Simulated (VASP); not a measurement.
A run of VASP 6.6.1:

INCAR

```
PREC = Accurate ; ENCUT = 600
EDIFF = 1E-6 ; ISMEAR = -1
SIGMA = 0.05 ; LREAL = False
LASPH = True ; NELM = 120
ALGO = Normal ; ISIF = 2
LWAVE = False ; LCHARG = False
GGA = PS ; NBANDS = 86
GGA_COMPAT = False
```

KPOINTS

```
Automatic mesh
0
Gamma
  2 2 2
  0.5 0.5 0.5
```

POSCAR

```
ZnGaNO
1.0
    6.4126700000      0.0000000000      0.0000000000
    0.0000000000      5.5535350000      0.0000000000
    0.0000000000      0.0000000000      5.2000690000
Zn Ga N O
4 4 4 4
Direct
    0.2427350000      0.1652150000      0.4941450000
    0.4975570000      0.6637550000      0.4970330000
    0.0039110000      0.3221840000      0.0006850000
    0.2492440000      0.8409530000      0.0011050000
    0.9940870000      0.6704340000      0.5026200000
    0.7392590000      0.1585190000      0.4987770000
    0.4885860000      0.3242500000      0.9944530000
    0.7439170000      0.8310140000      0.0040420000
    0.0018250000      0.3218140000      0.3644660000
    0.7565550000      0.8327100000      0.3658630000
    0.9980850000      0.6596960000      0.8880360000
    0.7564000000      0.1733370000      0.8660900000
    0.4917770000      0.3401880000      0.3827160000
    0.2518820000      0.8421830000      0.3847660000
    0.2480460000      0.1576560000      0.8791990000
    0.4959860000      0.6673660000      0.8804810000
```

Potentials or basis: VASP PAW PBE potentials, release 64 (Zn, Ga_d, N, O).

Command:

```console
$ cat potpaw_PBE.64/Zn/POTCAR potpaw_PBE.64/Ga_d/POTCAR potpaw_PBE.64/N/POTCAR potpaw_PBE.64/O/POTCAR > POTCAR
$ mpirun -np 1 vasp_std > vasp.out
```

Hardware: 1 thread of Intel Xeon 8259CL, on a shared host.

**Question.** How long does it take, and how much memory?

**Answer.** It took 4.4 min on 1 thread of Intel Xeon 8259CL (shared host), peak memory 0.35 GiB. Counts: scf iterations 18, k points 4.
